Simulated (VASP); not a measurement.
# Mg4S (Im-3m) in VASP: single point with PBE

Aim: the single point of Mg4S with PBE.

All numbers are computed with VASP 6.6.1; they aren't measurements. Logs are shortened: lines on timing, memory, paths and dates and some standing lists are left out, and cuts for length are marked.

## 1. The cell of the first run

It takes space group Im-3m (No. 229, cubic). Conventional cell: a = 6.178 Å, b = 6.178 Å, c = 6.178 Å, α = 90.00°, β = 90.00°, γ = 90.00°. Within 3.5 Å of Mg (site symmetry -3m) lie 2 S at 2.68 Å and 6 Mg at 3.09 Å. S (site symmetry m-3m) has 8 Mg at 2.68 Å within 3.5 Å.

The cell was generated, and may not be a known phase.

## 2. Single point, PBE

The input, INCAR:

```
  PREC = Accurate
  ENCUT = 600
  EDIFF = 1E-6
  ISMEAR = 0
  SIGMA = 0.2
  LREAL = F
  LASPH = T
  NELM = 120
  ALGO = Normal
  ISIF = 2
  LWAVE = F
  LCHARG = F
  GGA = PE
  NBANDS = 15
  GGA_COMPAT = F
```

The input, KPOINTS:

```
regular mesh
0
Gamma
  4 4 4
```

The input, POSCAR:

```
Mg4S
1.0
   -3.0889276440      3.0889276440      3.0889276440
    3.0889276440     -3.0889276440      3.0889276440
    3.0889276440      3.0889276440     -3.0889276440
Mg S
4 1
Direct
    0.5000000000      0.5000000000      0.5000000000
    0.5000000000      0.0000000000      0.0000000000
    0.0000000000      0.0000000000      0.5000000000
    0.0000000000      0.5000000000      0.0000000000
    0.0000000000      0.0000000000      0.0000000000
```

Potentials or basis: VASP PAW PBE potentials, release 64 (Mg, S).

On the command line:

```
$ cat potpaw_PBE.64/Mg/POTCAR potpaw_PBE.64/S/POTCAR > POTCAR
$ mpirun -np 1 vasp_std > vasp.out
```

OUTCAR:

```text
PREC = Accurate
   ENCUT = 600
   EDIFF = 1E-6
   ISMEAR = 0
   LREAL = F
   LASPH = T
   NELM = 120
   ISIF = 2
   GGA = PE

 ion  position               nearest neighbor table
   1  0.500  0.500  0.500-   5 2.68   5 2.68   4 3.09   2 3.09   2 3.09   4 3.09   3 3.09   3 3.09

   2  0.500  0.000  0.000-   5 2.68   5 2.68   4 3.09   1 3.09   1 3.09   3 3.09   3 3.09   4 3.09

   3  0.000  0.000  0.500-   5 2.68   5 2.68   4 3.09   1 3.09   2 3.09   4 3.09   2 3.09   1 3.09

   4  0.000  0.500  0.000-   5 2.68   5 2.68   3 3.09   1 3.09   2 3.09   3 3.09   1 3.09   2 3.09

   5  0.000  0.000  0.000-   1 2.68   2 2.68   3 2.68   4 2.68   3 2.68   4 2.68   2 2.68   1 2.68

  LATTYP: Found a body centered cubic cell.
 ALAT       =     6.1778552880

  Lattice vectors:

 A1 = (  -3.0889276440,   3.0889276440,   3.0889276440)
 A2 = (   3.0889276440,  -3.0889276440,   3.0889276440)
 A3 = (   3.0889276440,   3.0889276440,  -3.0889276440)

Analysis of symmetry for initial positions (statically):
=====================================================================
 Subroutine PRICEL returns:
 Original cell was already a primitive cell.

 Routine SETGRP: Setting up the symmetry group for a
 body centered cubic supercell.

 Subroutine GETGRP returns: Found 48 space group operations
 (whereof 48 operations were pure point group operations)
 out of a pool of 48 trial point group operations.

The static configuration has the point symmetry O_h .

Analysis of symmetry for dynamics (positions and initial velocities):
=====================================================================
 Subroutine PRICEL returns:
 Original cell was already a primitive cell.

 Routine SETGRP: Setting up the symmetry group for a
 body centered cubic supercell.

 Subroutine GETGRP returns: Found 48 space group operations
 (whereof 48 operations were pure point group operations)
 out of a pool of 48 trial point group operations.

The dynamic configuration has the point symmetry O_h .

 Subroutine INISYM returns: Found 48 space group operations
 (whereof 48 operations are pure point group operations),
 and found     1 'primitive' translations

----------------------------------------------------------------------------------------

                                     Primitive cell

  volume of cell :     117.8917

  direct lattice vectors                    reciprocal lattice vectors
    -3.088927644  3.088927644  3.088927644     0.000000000  0.161868473  0.161868473
     3.088927644 -3.088927644  3.088927644     0.161868473  0.000000000  0.161868473
     3.088927644  3.088927644 -3.088927644     0.161868473  0.161868473  0.000000000

  length of vectors
     5.350179620  5.350179620  5.350179620     0.228916589  0.228916589  0.228916589

  position of ions in fractional coordinates (direct lattice)
     0.500000000  0.500000000  0.500000000
     0.500000000  0.000000000  0.000000000
     0.000000000  0.000000000  0.500000000
     0.000000000  0.500000000  0.000000000
     0.000000000  0.000000000  0.000000000

  ion indices of the primitive-cell ions
   primitive index   ion index
                 1           1
                 2           2
                 3           3
                 4           4
                 5           5

----------------------------------------------------------------------------------------

 KPOINTS: regular mesh

Automatic generation of k-mesh.
 Grid dimensions read from file:
 generate k-points for:    4    4    4

 Generating k-lattice:

  Cartesian coordinates                     Fractional coordinates (reciprocal lattice)
     0.000000000  0.040467118  0.040467118     0.250000000  0.000000000  0.000000000
     0.040467118  0.000000000  0.040467118     0.000000000  0.250000000  0.000000000
     0.040467118  0.040467118  0.000000000     0.000000000  0.000000000  0.250000000

  Length of vectors
     0.057229147  0.057229147  0.057229147

  Shift w.r.t. Gamma in fractional coordinates (k-lattice)
     0.000000000  0.000000000  0.000000000

 Subroutine IBZKPT returns following result:
 ===========================================

 Found      8 irreducible k-points:

 Following reciprocal coordinates:
            Coordinates               Weight
  0.000000  0.000000  0.000000      1.000000
  0.250000  0.000000  0.000000     12.000000
  0.500000  0.000000  0.000000      6.000000
  0.250000  0.250000  0.000000     24.000000
  0.250000  0.250000  0.250000      2.000000
 -0.250000  0.250000  0.250000      6.000000
  0.500000  0.500000  0.250000     12.000000
  0.500000  0.500000  0.500000      1.000000
   k-points           NKPTS =      8   k-points in BZ     NKDIM =      8   number of bands    NBANDS=     15
   number of dos      NEDOS =    301   number of ions     NIONS =      5
   total plane-waves  NPLWV = 110592
   dimension x,y,z NGX =    48 NGY =   48 NGZ =   48
   dimension x,y,z NGXF=    96 NGYF=   96 NGZF=   96
   ions per type =               4   1
   NGX,Y,Z   is equivalent  to a cutoff of  14.92, 14.92, 14.92 a.u.
   NGXF,Y,Z  is equivalent  to a cutoff of  29.83, 29.83, 29.83 a.u.
 SYSTEM =  unknown system
   PREC   = accura    normal or accurate (medium, high low for compatibility)
   ISTART =      0    job   : 0-new  1-cont  2-samecut
   ICHARG =      2    charge: 1-file 2-atom 10-const
   ISPIN  =      1    spin polarized calculation?
   LNONCOLLINEAR =      F non collinear calculations
   LSORBIT =      F    spin-orbit coupling
   LASPH  =      T    aspherical Exc in radial PAW
   ENCUT  =  600.0 eV  44.10 Ry    6.64 a.u.  10.69 10.69 10.69*2*pi/ulx,y,z
   NELM   =    120;   NELMIN=  2; NELMDL= -5     # of ELM steps
   EDIFF  = 0.1E-05   stopping-criterion for ELM
   LREAL  =      F    real-space projection
   EDIFFG = 0.1E-04   stopping-criterion for IOM
   NSW    =      0    number of steps for IOM
   IBRION =     -1    ionic relax: 0-MD 1-quasi-New 2-CG
   NFREE  =      0    steps in history (QN), initial steepest desc. (CG)
   ISIF   =      2    stress and relaxation
   ISYM   =      2    0-nonsym 1-usesym 2-fastsym
   POTIM  = 0.5000    time-step for ionic-motion
   TEBEG  =    0.0;   TEEND  =   0.0 temperature during run
   PSTRESS=    0.0 pullay stress
   NELECT =      14.0000    total number of electrons
   NUPDOWN=      -1.0000    fix difference up-down
   EMIN   =  10.00;   EMAX   =-10.00  energy-range for DOS
   EFERMI =   0.00;   METHOD = LEGACY
   ISMEAR =     0;   SIGMA  =   0.20  broadening in eV -4-tet -1-fermi 0-gaus
   EFERMI_NEDOS =   21; number of points for ismear=-14 and -15
   IALGO  =     38    algorithm
   IMIX   =      4    mixing-type and parameters
     AMIX     =   0.40;   BMIX     =  1.00
     AMIX_MAG =   1.60;   BMIX_MAG =  1.00
  volume/ion in A,a.u.               =      23.58       159.11
  Fermi-wavevector in a.u.,A,eV,Ry     =   0.804680  1.520624  8.809903  0.647510
  Thomas-Fermi vector in A             =   1.912782
   LORBIT       =      0    0 simple, 1 ext, 2 COOP (PROOUT), +10 PAW based schemes
   GGA     = PE    functional components
   LHFCALC =     F    Hartree Fock is set to
   AEXX    =    0.0000 exact exchange contribution
   IVDW    =     0    specifies the selected vdW correction
   LEPSILON=     F    determine dielectric tensor
   LRPA    =     F    only Hartree local field effects (RPA)
 non-spin polarized calculation
 Gauss-broadening in eV      SIGMA  =   0.20
  energy-cutoff  :      600.00
  volume of cell :      117.89
 maximum number of plane-waves:      3997
 NGX is ok and might be reduce to    48

 number of electron      13.9999999 magnetization

 Free energy of the ion-electron system (eV)
  ---------------------------------------------------
  ext. energy  EPLUGINS =         0.00000000
  ---------------------------------------------------
  free energy    TOTEN  =       -10.58285523 eV

  energy without entropy =      -10.53485151  energy(sigma->0) =      -10.55885337

 E-fermi :   2.7796     XC(G=0):  -8.4481

 val. band max:        2.5429437701   @ k =   0.2500   0.0000   0.0000
 cond. band min:       2.8039191657   @ k =   0.5000   0.5000   0.2500
 fundamental gap:      0.2609753956
 Fermi energy:         2.7795948842

 k-point     1 :       0.0000    0.0000    0.0000
  band No.  band energies     occupation
      1     -11.1415      2.00000
      2      -1.9260      2.00000
      3      -1.9260      2.00000
      4      -1.9260      2.00000
      5      -1.5227      2.00000
      6       3.7813      0.00000
      7       3.7813      0.00000
      8       3.7813      0.00000
      9       4.1020      0.00000
     10       4.1020      0.00000
     11       4.1020      0.00000
     12       5.1570      0.00000
     13       5.1570      0.00000
     14       8.4263      0.00000
     15       8.4263      0.00000

 k-point     2 :       0.2500    0.0000    0.0000
  band No.  band energies     occupation
      1     -11.0946      2.00000
      2      -2.8296      2.00000
      3      -2.1014      2.00000
      4      -1.9385      2.00000
      5      -0.3121      2.00000
      6       2.1912      1.99997
      7       2.5429      1.90575
      8       3.7652      0.00000
      9       4.6201      0.00000
     10       4.7676      0.00000
     11       6.1935      0.00000
     12       6.4955      0.00000
     13       6.5353      0.00000
     14       6.6651      0.00000
     15       7.9385      0.00000
[... 77 lines left out ...]
      3      -2.5103      2.00000
      4      -2.4218      2.00000
      5       1.0866      2.00000
      6       1.5322      2.00000
      7       2.4057      1.99180
      8       2.8039      0.86344
      9       4.1211      0.00000
     10       5.9078      0.00000
     11       6.0511      0.00000
     12       6.3273      0.00000
     13       7.4436      0.00000
     14       8.8497      0.00000
     15       9.2558      0.00000

 k-point     8 :       0.5000    0.5000    0.5000
  band No.  band energies     occupation
      1     -10.9775      2.00000
      2      -2.7216      2.00000
      3      -2.7216      2.00000
      4      -2.7216      2.00000
      5       0.9162      2.00000
      6       0.9162      2.00000
      7       3.6011      0.00000
      8       3.6011      0.00000
      9       3.6011      0.00000
     10       5.5603      0.00000
     11       5.9761      0.00000
     12       5.9761      0.00000
     13       5.9761      0.00000
     14      10.2648      0.00000
     15      10.8720      0.00000

------------------------ aborting loop because EDIFF is reached ----------------------------------------

  FORCE on cell =-STRESS in cart. coord.  units (eV):
  Direction    XX          YY          ZZ          XY          YZ          ZX
  --------------------------------------------------------------------------------------
  -------------------------------------------------------------------------------------
  Total        0.3480573      0.3480573      0.3480573     -0.0000000      0.0000000     -0.0000000
  in kB        4.7301849      4.7301849      4.7301849     -0.0000000      0.0000000     -0.0000000
  external PRESSURE =       4.7301849 kB  Pullay stress =       0.0000000 kB

 VOLUME and BASIS-vectors are now :
 -----------------------------------------------------------------------------
  energy-cutoff  :      600.00
  volume of cell :      117.89
      direct lattice vectors                 reciprocal lattice vectors
    -3.088927644  3.088927644  3.088927644     0.000000000  0.161868473  0.161868473
     3.088927644 -3.088927644  3.088927644     0.161868473  0.000000000  0.161868473
     3.088927644  3.088927644 -3.088927644     0.161868473  0.161868473  0.000000000

 POSITION                                       TOTAL-FORCE (eV/Angst)
 -----------------------------------------------------------------------------------
      1.54446      1.54446      1.54446        -0.000000     -0.000000     -0.000000
     -1.54446      1.54446      1.54446        -0.000000     -0.000000     -0.000000
      1.54446      1.54446     -1.54446         0.000000      0.000000      0.000000
      1.54446     -1.54446      1.54446         0.000000      0.000000      0.000000
      0.00000      0.00000      0.00000         0.000000      0.000000     -0.000000
 -----------------------------------------------------------------------------------
    total drift:                               -0.000000      0.000000      0.000000

  FREE ENERGIE OF THE ION-ELECTRON SYSTEM (eV)
  ---------------------------------------------------
  free  energy   TOTEN  =       -10.5828552348 eV

  energy  without entropy=      -10.5348515142  energy(sigma->0) =      -10.55885337
```

It took 38 s on 1 thread of Intel Xeon 8481C, shared host; peak memory 0.31 GiB.

Results:

- Free energy: -10.5829 eV
- Pressure: 0.5 GPa
- Band gap on the k mesh: zero (bands 7 and 8 overlap by 0.98 eV)

The gap in the log of VASP goes by the Fermi energy; the results here count the filled bands.